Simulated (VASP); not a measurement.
# InGaP2 (I-42d) in VASP: single point with PBE

Aim: the single point of InGaP2 with PBE.

All numbers are computed with VASP 6.6.1; they aren't measurements. Logs are shortened: lines on timing, memory, paths and dates and some standing lists are left out, and cuts for length are marked.

## Step 1: The cell of the first run

The structure is tetragonal, space group I-42d (No. 122). Conventional cell: a = 5.743 Å, b = 5.743 Å, c = 11.394 Å, α = 90.00°, β = 90.00°, γ = 90.00°. Within 3.2 Å of Ga (site symmetry -4) lie 4 P at 2.40 Å. Within 3.2 Å of P (site symmetry 2) lie 2 Ga at 2.40 Å and 2 In at 2.57 Å. Within 3.4 Å of In (site symmetry -4) lie 4 P at 2.57 Å.

## Step 2: Single point, PBE

The input, INCAR:

```
SYSTEM = InGaP2
  PREC = Accurate
  ENCUT = 520
  EDIFF = 1E-6
  ISMEAR = -1
  SIGMA = 0.02
  LREAL = .False.
  LASPH = .True.
  NELM = 60
  ALGO = Normal
  ISIF = 2
  LWAVE = .False.
  LCHARG = .False.
  GGA = PE
  NBANDS = 46
```

The input, KPOINTS:

```
Automatic mesh
0
Gamma
  6 6 6
  0 0 0
```

The input, POSCAR:

```
InGaP2
1.0
   -2.8714064199      2.8714064199      5.6968587238
    2.8714064199     -2.8714064199      5.6968587238
    2.8714064199      2.8714064199     -5.6968587238
Ga P In
2 4 2
Direct
    0.0000000000      0.0000000000      0.0000000000
    0.7500000000      0.2500000000      0.5000000000
    0.3750000000      0.3485957242      0.4735957242
    0.0985957242      0.6250000000     -0.0264042758
    0.8750000000      0.9014042758      0.5264042758
    0.6514042758      0.1250000000      0.0264042758
    0.5000000000      0.5000000000      0.0000000000
    0.2500000000      0.7500000000      0.5000000000
```

Potentials or basis: VASP PAW PBE potentials, release 64 (Ga_d, P, In_d).

Run with:

```
cat potpaw_PBE.64/Ga_d/POTCAR potpaw_PBE.64/P/POTCAR potpaw_PBE.64/In_d/POTCAR > POTCAR
mpirun -np 1 vasp_std > vasp.out
```

OUTCAR:

```text
SYSTEM = InGaP2
   PREC = Accurate
   ENCUT = 520
   EDIFF = 1E-6
   ISMEAR = -1
   LREAL = .False.
   LASPH = .True.
   NELM = 60
   ISIF = 2
   GGA = PE

 ion  position               nearest neighbor table
   1  0.000  0.000  0.000-   3 2.40   4 2.40   5 2.40   6 2.40
   2  0.750  0.250  0.500-   3 2.40   4 2.40   5 2.40   6 2.40
   3  0.375  0.349  0.474-   1 2.40   2 2.40   7 2.57   8 2.57
   4  0.099  0.625  0.974-   1 2.40   2 2.40   8 2.57   7 2.57
   5  0.875  0.901  0.526-   1 2.40   2 2.40   8 2.57   7 2.57
   6  0.651  0.125  0.026-   1 2.40   2 2.40   7 2.57   8 2.57
   7  0.500  0.500  0.000-   5 2.57   4 2.57   6 2.57   3 2.57
   8  0.250  0.750  0.500-   6 2.57   3 2.57   5 2.57   4 2.57

  LATTYP: Found a body centered tetragonal cell.
 ALAT       =     5.7428128398
 C/A-ratio  =     1.9839959555

  Lattice vectors:

 A1 = (  -2.8714064199,   2.8714064199,   5.6968587238)
 A2 = (   2.8714064199,  -2.8714064199,   5.6968587238)
 A3 = (   2.8714064199,   2.8714064199,  -5.6968587238)

Analysis of symmetry for initial positions (statically):
=====================================================================
 Subroutine PRICEL returns:
 Original cell was already a primitive cell.

 Routine SETGRP: Setting up the symmetry group for a
 body centered tetragonal supercell.

 Subroutine GETGRP returns: Found  8 space group operations
 (whereof  4 operations were pure point group operations)
 out of a pool of 16 trial point group operations.

The static configuration has the point symmetry S_4 .
 The point group associated with its full space group is D_2d.

Analysis of symmetry for dynamics (positions and initial velocities):
=====================================================================
 Subroutine PRICEL returns:
 Original cell was already a primitive cell.

 Routine SETGRP: Setting up the symmetry group for a
 body centered tetragonal supercell.

 Subroutine GETGRP returns: Found  8 space group operations
 (whereof  4 operations were pure point group operations)
 out of a pool of 16 trial point group operations.

The dynamic configuration has the point symmetry S_4 .
 The point group associated with its full space group is D_2d.

 Subroutine INISYM returns: Found  8 space group operations
 (whereof  4 operations are pure point group operations),
 and found     1 'primitive' translations

----------------------------------------------------------------------------------------

                                     Primitive cell

  volume of cell :     187.8818

  direct lattice vectors                    reciprocal lattice vectors
    -2.871406420  2.871406420  5.696858724     0.000000000  0.174130697  0.087767667
     2.871406420 -2.871406420  5.696858724     0.174130697  0.000000000  0.087767667
     2.871406420  2.871406420 -5.696858724     0.174130697  0.174130697  0.000000000

  length of vectors
     6.996009504  6.996009504  6.996009504     0.194999136  0.194999136  0.246257993

  position of ions in fractional coordinates (direct lattice)
     0.000000000  0.000000000  0.000000000
     0.750000000  0.250000000  0.500000000
     0.375000000  0.348595724  0.473595724
     0.098595724  0.625000000  0.973595724
     0.875000000  0.901404276  0.526404276
     0.651404276  0.125000000  0.026404276
     0.500000000  0.500000000  0.000000000
     0.250000000  0.750000000  0.500000000

  ion indices of the primitive-cell ions
   primitive index   ion index
                 1           1
                 2           2
                 3           3
                 4           4
                 5           5
                 6           6
                 7           7
                 8           8

----------------------------------------------------------------------------------------

 KPOINTS: Automatic mesh

Automatic generation of k-mesh.
 Grid dimensions read from file:
 generate k-points for:    6    6    6

 Generating k-lattice:

  Cartesian coordinates                     Fractional coordinates (reciprocal lattice)
     0.000000000  0.029021783  0.014627945     0.166666667  0.000000000  0.000000000
     0.029021783  0.000000000  0.014627945     0.000000000  0.166666667  0.000000000
     0.029021783  0.029021783  0.000000000     0.000000000  0.000000000  0.166666667

  Length of vectors
     0.032499856  0.032499856  0.041042999

  Shift w.r.t. Gamma in fractional coordinates (k-lattice)
     0.000000000  0.000000000  0.000000000

 Subroutine IBZKPT returns following result:
 ===========================================

 Found     30 irreducible k-points:

 Following reciprocal coordinates:
            Coordinates               Weight
  0.000000  0.000000  0.000000      1.000000
  0.166667  0.000000  0.000000      8.000000
  0.333333  0.000000 -0.000000      8.000000
  0.500000  0.000000  0.000000      4.000000
  0.166667  0.166667  0.000000      8.000000
  0.333333  0.166667 -0.000000     16.000000
[... 16 lines left out ...]
 -0.333333 -0.333333  0.166667      8.000000
 -0.166667 -0.333333  0.166667      8.000000
 [... further k-points ...]
   k-points           NKPTS =     30   k-points in BZ     NKDIM =     30   number of bands    NBANDS=     46
   number of dos      NEDOS =    301   number of ions     NIONS =      8
   total plane-waves  NPLWV = 157464
   dimension x,y,z NGX =    54 NGY =   54 NGZ =   54
   dimension x,y,z NGXF=   108 NGYF=  108 NGZF=  108
   ions per type =               2   4   2
   NGX,Y,Z   is equivalent  to a cutoff of  12.83, 12.83, 12.83 a.u.
   NGXF,Y,Z  is equivalent  to a cutoff of  25.66, 25.66, 25.66 a.u.
 SYSTEM =  InGaP2
   PREC   = accura    normal or accurate (medium, high low for compatibility)
   ISTART =      0    job   : 0-new  1-cont  2-samecut
   ICHARG =      2    charge: 1-file 2-atom 10-const
   ISPIN  =      1    spin polarized calculation?
   LNONCOLLINEAR =      F non collinear calculations
   LSORBIT =      F    spin-orbit coupling
   LASPH  =      T    aspherical Exc in radial PAW
   ENCUT  =  520.0 eV  38.22 Ry    6.18 a.u.  13.01 13.01 13.01*2*pi/ulx,y,z
   NELM   =     60;   NELMIN=  2; NELMDL= -5     # of ELM steps
   EDIFF  = 0.1E-05   stopping-criterion for ELM
   LREAL  =      F    real-space projection
   EDIFFG = 0.1E-04   stopping-criterion for IOM
   NSW    =      0    number of steps for IOM
   IBRION =     -1    ionic relax: 0-MD 1-quasi-New 2-CG
   NFREE  =      0    steps in history (QN), initial steepest desc. (CG)
   ISIF   =      2    stress and relaxation
   ISYM   =      2    0-nonsym 1-usesym 2-fastsym
   POTIM  = 0.5000    time-step for ionic-motion
   TEBEG  =    0.0;   TEEND  =   0.0 temperature during run
   PSTRESS=    0.0 pullay stress
   NELECT =      72.0000    total number of electrons
   NUPDOWN=      -1.0000    fix difference up-down
   EMIN   =  10.00;   EMAX   =-10.00  energy-range for DOS
   EFERMI =   0.00;   METHOD = LEGACY
   ISMEAR =    -1;   SIGMA  =   0.02  broadening in eV -4-tet -1-fermi 0-gaus
   EFERMI_NEDOS =   21; number of points for ismear=-14 and -15
   IALGO  =     38    algorithm
   IMIX   =      4    mixing-type and parameters
     AMIX     =   0.40;   BMIX     =  1.00
     AMIX_MAG =   1.60;   BMIX_MAG =  1.00
  volume/ion in A,a.u.               =      23.49       158.49
  Fermi-wavevector in a.u.,A,eV,Ry     =   1.189116  2.247103 19.238582  1.413996
  Thomas-Fermi vector in A             =   2.325230
   LORBIT       =      0    0 simple, 1 ext, 2 COOP (PROOUT), +10 PAW based schemes
   GGA     = PE    functional components
   LHFCALC =     F    Hartree Fock is set to
   AEXX    =    0.0000 exact exchange contribution
   IVDW    =     0    specifies the selected vdW correction
   LEPSILON=     F    determine dielectric tensor
   LRPA    =     F    only Hartree local field effects (RPA)
 non-spin polarized calculation
  energy-cutoff  :      520.00
  volume of cell :      187.88
 maximum number of plane-waves:      5085
 NGX is ok and might be reduce to    54
   NGX = 25   NGY = 25   NGZ = 25

 number of electron      71.9999984 magnetization

 Free energy of the ion-electron system (eV)
  ---------------------------------------------------
  ext. energy  EPLUGINS =         0.00000000
  ---------------------------------------------------
  free energy    TOTEN  =       -34.98625759 eV

  energy without entropy =      -34.98625759  energy(sigma->0) =      -34.98625759

 E-fermi :   5.0132     XC(G=0):  -9.3921

 val. band max:        4.5873422374   @ k =   0.0000   0.0000   0.0000
 cond. band min:       5.5105425853   @ k =   0.0000   0.0000   0.0000
 fundamental gap:      0.9232003478
 Fermi energy:         5.0132211765

 k-point     1 :       0.0000    0.0000    0.0000
  band No.  band energies     occupation
      1      -9.9294      2.00000
      2      -9.9245      2.00000
      3      -9.9245      2.00000
      4      -9.8602      2.00000
      5      -9.8552      2.00000
      6      -9.8552      2.00000
[... 38 lines left out ...]
     45       9.1456      0.00000
     46       9.1701      0.00000

 k-point     2 :       0.1667    0.0000    0.0000
  band No.  band energies     occupation
      1      -9.9263      2.00000
      2      -9.9242      2.00000
      3      -9.9226      2.00000
      4      -9.8616      2.00000
      5      -9.8576      2.00000
      6      -9.8538      2.00000
[... 38 lines left out ...]
     45       9.1818      0.00000
     46       9.6017      0.00000

 k-point     3 :       0.3333    0.0000   -0.0000
  band No.  band energies     occupation
      1      -9.9244      2.00000
      2      -9.9202      2.00000
      3      -9.9158      2.00000
      4      -9.8697      2.00000
      5      -9.8580      2.00000
      6      -9.8517      2.00000
[... 38 lines left out ...]
     45       9.7710      0.00000
     46       9.9524      0.00000

 k-point     4 :       0.5000    0.0000    0.0000
  band No.  band energies     occupation
      1      -9.9239      2.00000
      2      -9.9177      2.00000
      3      -9.9108      2.00000
      4      -9.8756      2.00000
      5      -9.8574      2.00000
      6      -9.8510      2.00000
[... 920 lines left out ...]
     45       9.4781      0.00000
     46       9.7718      0.00000

 k-point    23 :      -0.3333   -0.3333    0.1667
  band No.  band energies     occupation
      1      -9.9286      2.00000
      2      -9.9281      2.00000
      3      -9.9095      2.00000
      4      -9.8784      2.00000
      5      -9.8522      2.00000
      6      -9.8505      2.00000
[... 38 lines left out ...]
     45       9.7039      0.00000
     46       9.9990      0.00000

 k-point    24 :      -0.1667   -0.3333    0.1667
  band No.  band energies     occupation
      1      -9.9287      2.00000
      2      -9.9276      2.00000
      3      -9.9173      2.00000
      4      -9.8707      2.00000
      5      -9.8532      2.00000
      6      -9.8510      2.00000
[... 38 lines left out ...]
     45       9.1589      0.00000
     46       9.6526      0.00000

 [... further k-points ...]
[... 5 lines left out ...]
  --------------------------------------------------------------------------------------
  -------------------------------------------------------------------------------------
  Total       -0.0492144     -0.0492144     -0.0486529      0.0000000      0.0000000      0.0000000
  in kB       -0.4196801     -0.4196801     -0.4148917      0.0000000      0.0000000      0.0000000
  external PRESSURE =      -0.4180840 kB  Pullay stress =       0.0000000 kB

 VOLUME and BASIS-vectors are now :
 -----------------------------------------------------------------------------
  energy-cutoff  :      520.00
  volume of cell :      187.88
      direct lattice vectors                 reciprocal lattice vectors
    -2.871406420  2.871406420  5.696858724     0.000000000  0.174130697  0.087767667
     2.871406420 -2.871406420  5.696858724     0.174130697  0.000000000  0.087767667
     2.871406420  2.871406420 -5.696858724     0.174130697  0.174130697  0.000000000

 POSITION                                       TOTAL-FORCE (eV/Angst)
 -----------------------------------------------------------------------------------
      0.00000      0.00000      0.00000        -0.000000      0.000000      0.000000
     -0.00000      2.87141      2.84843        -0.000000      0.000000      0.000000
      1.28407      1.43570      1.42421         0.002538      0.000000      0.000000
      4.30711      1.28407     -1.42421        -0.000000      0.002538      0.000000
      1.58734      1.43570      7.12107        -0.002538      0.000000     -0.000000
     -1.43570      1.58734      4.27264        -0.000000     -0.002538     -0.000000
      0.00000      0.00000      5.69686        -0.000000      0.000000     -0.000000
      2.87141     -0.00000      2.84843        -0.000000      0.000000     -0.000000
 -----------------------------------------------------------------------------------
    total drift:                                0.000005      0.000005      0.000002

  FREE ENERGIE OF THE ION-ELECTRON SYSTEM (eV)
  ---------------------------------------------------
  free  energy   TOTEN  =       -34.9862575941 eV

  energy  without entropy=      -34.9862575941  energy(sigma->0) =      -34.98625759
```

Wall time 11 min (1 thread of Intel Xeon Platinum 8375C at 2.90GHz (Ice Lake), shared host); peak memory 0.53 GiB.

What came out:

```yaml
Free_energy: -34.9863 eV
Pressure: 0.0 GPa
Band_gap_on_the_k_mesh: 0.92 eV, direct
```

Forces on the atoms (eV/Å):
```
Ga   0.000  0.000  0.000
Ga   0.000  0.000  0.000
P    0.003  0.000  0.000
P    0.000  0.003  0.000
P   -0.003  0.000  0.000
P    0.000 -0.003  0.000
In   0.000  0.000  0.000
In   0.000  0.000  0.000
```

Caveat: spin-orbit coupling is left out, which moves the levels of the heavy elements.
